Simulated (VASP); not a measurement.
A run of VASP 6.6.1 is set up as follows.

File INCAR:

```
ALGO = Normal
EDIFF = 1E-6
ENCUT = 500
GGA = PE
GGA_COMPAT = F
ISIF = 2
ISMEAR = 0
LASPH = T
LCHARG = F
LREAL = F
LWAVE = F
NBANDS = 25
NELM = 120
PREC = Accurate
SIGMA = 0.15
```

KPOINTS

```
k-points
0
Gamma
  3 3 3
```

Contents of POSCAR:

```
SnH2
1.0
    5.2668993445      0.0000000000      0.0000000000
    0.0000000000      5.2668993445      0.0000000000
    0.0000000000      0.0000000000      3.4010986514
Sn H
2 4
Direct
    0.0000000000      0.0000000000      0.1007060592
    0.5000000000      0.5000000000      0.7043926874
    0.7500229158      0.7500229158      0.9024727834
    0.2499770842      0.2499770842      0.9024727834
    0.2499770842      0.7500229158      0.9024727834
    0.7500229158      0.2499770842      0.9024727834
```

Potentials or basis: VASP PAW PBE potentials, release 64 (Sn_d, H).

The run is started by

```console
$ cat potpaw_PBE.64/Sn_d/POTCAR potpaw_PBE.64/H/POTCAR > POTCAR
$ mpirun -np 1 vasp_std > vasp.out
```

Estimate the band gap on the k mesh.

zero (band 16 reaches 5.31 eV, above the bottom of band 17 at 3.36 eV).

What does it give for the pressure?

-0.4 GPa.

Stress tensor (GPa, compression positive):
```
-0.50  0.00  0.00
 0.00 -0.50  0.00
 0.00  0.00 -0.18
```

Caveat: the k points lie up to 0.62 Å⁻¹ apart; spin-orbit coupling is left out, which moves the levels of the heavy elements.

Run time: the PBE single point behind this (6 atoms in its input) needed 24 s of wall time on one MPI rank of Intel Xeon 8259CL. The host was shared with other jobs, which can slow a run.
